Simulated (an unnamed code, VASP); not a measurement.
**ScAlN2 in VASP and in the unnamed code**

```xyz
4
Lattice="3.1784 0.0000 0.0000 -1.5892 2.7525 0.0000 0.0000 0.0000 5.2471" Properties=species:S:1:pos:R:3 pbc="T T T"
Sc    0.0000    0.0000    0.2935
Al    0.0000    1.8350    3.0703
N     0.0000    1.8350    1.2380
N     1.5892    0.9175    3.8459
```

Alike in both runs: functional PBE; k mesh 5 × 5 × 3; occupations gaussian, width 0.15 eV; no spin polarisation.

The unnamed code relaxed the structure, and its values are those at the end. VASP's run is a single point on that final structure, the one shown.

|  | VASP | unnamed code |
| --- | --- | --- |
| version | VASP 6.6.1 | unnamed code |
| potentials or method | VASP PAW PBE potentials, release 64 (Sc_sv, Al, N), cutoff 600 eV | scalar-relativistic, plane waves, PAW |
| valence electrons in the cell | 24 | 24 |

|  | VASP | unnamed code | unnamed code less VASP |
| --- | --- | --- | --- |
| gap on the k mesh at the Fermi level (eV) | 3.02 | 3.03 | +0.008 |
| least direct gap on the mesh (eV) | 3.40 | 3.40 | +0.006 |
| pressure (GPa) | 0.3 | 0.0 | -0.29 |
| rms of the force components (eV/Å) | 0.052 | 0.020 | -0.0319 |

With one functional, cell and mesh, what is left measures potentials, basis and numerics.

The k mesh is coarse, so the values compare programs but aren't converged.

How long it took:

- unnamed code: 5.2 s of wall time on 1 thread of an Intel Xeon 6975P-C (Granite Rapids), started by `dft run input.yaml --threads 1 --pin off --max-ram 2560MiB --backend cpu --events-out ev --progress --plain --runs-dir out`.

Each run was timed once on a host shared with other jobs, which can slow it. The unnamed code's time covers its whole relaxation, of 7 steps. The unnamed code was a development build. These times show the scale of the cost.
